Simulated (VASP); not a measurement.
The system is Si3B2C2.

```xyz
7
Lattice="4.0425 0.0000 0.0000 0.0000 4.0425 0.0000 0.0000 0.0000 5.4006" Properties=species:S:1:pos:R:3 pbc="T T T"
Si    0.0000    2.0212    0.0000
Si    2.0212    0.0000    0.0000
Si    0.0000    0.0000    0.0000
B     2.0212    2.0212    4.0703
B     2.0212    2.0212    1.3303
C     0.0000    0.0000    2.7003
C     2.0212    2.0212    0.0000
```

The cell was generated, and may not be a known phase.

- Program: VASP 6.6.1
- Task: relaxation of cell and atoms
- Functional: PBE
- Potentials or basis: VASP PAW PBE potentials, release 64 (Si, B, C)
- Cutoff: 600 eV
- k mesh: 4 × 4 × 3
- Occupations: gaussian, width 0.2 eV
- Spin: no spin polarisation

At the start: pressure 37.0 GPa; volume 12.61 Å³/atom.

Problem. Where does the relaxation end?

Solution. Over 14 steps the energy falls by 1396.4 meV/atom and the volume is 13.96 Å³/atom (+10.7 %); space group P4/mmm (No. 123, to 0.1 Å) before and after.

Step by step:
| step | energy change (eV) | largest force (eV/Å) | pressure (GPa) | volume (Å³) |
| --- | --- | --- | --- | --- |
| 1 | 0.0000 | 7.8147 | 37.02 | 88.26 |
| 2 | -3.4606 | 0.8950 | -20.93 | 129.95 |
| 3 | -4.3064 | 0.2147 | -12.15 | 112.13 |
| 4 | -9.1821 | 3.2711 | -8.59 | 106.51 |
| 5 | -9.6400 | 2.3097 | -2.18 | 104.08 |
| 6 | -9.6389 | 2.0763 | -1.39 | 103.83 |
| 7 | -8.0336 | 17.5813 | 2.69 | 101.50 |
| 8 | -9.6718 | 0.0985 | -1.34 | 103.48 |
| 9 | -9.7332 | 0.0713 | -2.19 | 102.04 |
| 10 | -9.7515 | 0.2311 | -2.70 | 100.78 |
| 11 | -9.7677 | 0.8338 | 0.54 | 97.14 |
| 12 | -9.7718 | 0.5036 | -0.50 | 98.24 |
| 13 | -9.7599 | 1.1795 | 0.98 | 96.65 |
| 14 | -9.7750 | 0.0104 | -0.05 | 97.73 |

Final structure:
```cif
data_structure
_symmetry_space_group_name_H-M 'P 1'
_symmetry_Int_Tables_number 1
_cell_length_a 4.7818
_cell_length_b 4.7818
_cell_length_c 4.2739
_cell_angle_alpha 90.000
_cell_angle_beta 90.000
_cell_angle_gamma 90.000
_cell_volume 97.73
loop_
_atom_site_label
_atom_site_type_symbol
_atom_site_fract_x
_atom_site_fract_y
_atom_site_fract_z
_atom_site_occupancy
Si1 Si 0.00000 0.50000 0.00000 1
Si2 Si 0.50000 0.00000 0.00000 1
Si3 Si 0.00000 0.00000 0.00000 1
B1 B 0.50000 0.50000 0.67534 1
B2 B 0.50000 0.50000 0.32466 1
C1 C 0.00000 0.00000 0.50000 1
C2 C 0.50000 0.50000 0.00000 1
```

Caveat: the k points lie up to 0.49 Å⁻¹ apart in the final cell, too coarse for converged energies and pressures of a metal; a cell axis changed by over 15 % at a fixed basis, so the end point is rough.

Time and hardware: the PBE cell relaxation behind this (7 atoms in its input) took 3.7 min of wall time on one MPI rank of Intel Xeon (Emerald Rapids). Launch command: `mpirun -np 1 vasp_std > vasp.out`. The host was shared, so the time is rough.
